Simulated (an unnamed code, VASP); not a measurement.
# Bi2TeSe2: VASP beside the unnamed code

```
Bi Te Se
1.0
     2.02876    1.17130   10.00370
    -2.02876    1.17130   10.00370
     0.00000   -2.34261   10.00370
Bi Te Se
2 1 2
Direct
  0.39806 0.39806 0.39806
  0.60194 0.60194 0.60194
  0.00000 0.00000 0.00000
  0.21160 0.21160 0.21160
  0.78840 0.78840 0.78840
```

Change from the starting cell: strain -0.030 along x and y, +0.030 along z, atoms carried along.

Alike in both runs: task single point; functional r2SCAN; k mesh 6 × 6 × 6; occupations gaussian, width 0.05 eV; no spin polarisation.

```csv
,VASP,unnamed code
version,VASP 6.6.1,unnamed code
potentials or method,"VASP PAW PBE potentials, release 64 (Bi_d, Te, Se)","scalar-relativistic, plane waves, PAW"
plane-wave cutoff (eV),520,500
valence electrons in the cell,48,78
```

The unnamed code gave:

- gap on the k mesh at the Fermi level (eV): 0.90
- least direct gap on the mesh (eV): 0.95
- pressure (GPa): 6.0
- traceless stress, the component that is largest in VASP (GPa): -1.40
- rms of the force components (eV/Å): 0.827

**Question.** Estimate VASP's values.

**Answer.** gap on the k mesh at the Fermi level (eV): 0.91; least direct gap on the mesh (eV): 0.95; pressure (GPa): 6.1; traceless stress, the component that is largest in VASP (GPa): -1.40; rms of the force components (eV/Å): 0.824.

VASP's potentials were made for PBE, not for r2SCAN. Atom by atom the forces differ by 0.005 eV/Å (rms over components). VASP's potentials hold 48 valence electrons a cell and the unnamed code's 78, so a difference there can come from the potentials and not from the codes.

Spin-orbit coupling is off throughout.

Time and hardware:

- unnamed code: 31 s of wall time on 1 thread of an Arm Neoverse V1, started by `dft run input.yaml --threads 1 --pin off --max-ram 2560MiB --backend cpu --events-out ev --progress --plain --runs-dir out`.

Each run was timed once on a host shared with other jobs, which can slow it. A run may also have computed things that aren't shown. The unnamed code was a development build.
